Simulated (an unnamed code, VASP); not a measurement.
**Two plane-wave programs on La3Si2O**

```xyz
6
Lattice="3.4046 1.9657 3.4466 -3.4046 1.9657 3.4466 0.0000 -3.9313 3.4466" Properties=species:S:1:pos:R:3 pbc="T T T"
La    1.7023    0.9828    1.7233
La   -1.7023    0.9828    1.7233
La    0.0000   -1.9657    1.7233
Si    0.0000    0.0000    4.0399
Si    0.0000    0.0000    6.3000
O     0.0000    0.0000    0.0000
```

Change from the starting cell: species swapped into the Lu2AlCo3 type (R-3m, No. 166).

Alike in both runs: functional PBE; k mesh 6 × 6 × 6; occupations gaussian, width 0.1 eV; no spin polarisation.

The unnamed code relaxed the structure, and its values are those at the end. VASP's run is a single point on that final structure, the one shown.

|  | VASP | unnamed code |
| --- | --- | --- |
| version | VASP 6.6.1 | unnamed code |
| potentials or method | VASP PAW PBE potentials, release 64 (La, Si, O) | scalar-relativistic, plane waves, PAW |
| plane-wave cutoff (eV) | 520 | 420 |
| valence electrons in the cell | 47 | 47 |

VASP gave:

| Item | Value |
| --- | --- |
| gap on the k mesh at the Fermi level (eV) | none |
| pressure (GPa) | 0.1 |
| rms of the force components (eV/Å) | 0.003 |

Problem. What did the unnamed code give for the same quantities?

Solution. gap on the k mesh at the Fermi level (eV): none; pressure (GPa): 0.2; rms of the force components (eV/Å): 0.005.

A gap of «none» marks a metal or a gap that the smearing closes. With one functional, cell and mesh, what is left measures potentials, basis and numerics.

Neither program's run includes spin-orbit coupling.

Time and hardware:

|  | unnamed code | VASP |
| --- | --- | --- |
| wall time | 132 s | not given |
| run on | 1 thread | 1 core |
| processor | Arm Neoverse V1 | Intel Xeon Platinum 8259CL (Skylake/Cascade Lake) |
| launch command | `dft run input.yaml --threads 1 --pin off --max-ram 2560MiB --backend cpu --events-out ev --progress --plain --runs-dir out` | `mpirun -np 1 vasp_std > vasp.out` |

Each time is that of a single run on a shared host, so it is rough. The unnamed code's time covers its whole relaxation, of 11 steps. The unnamed code was a development build. These times show the scale of the cost.
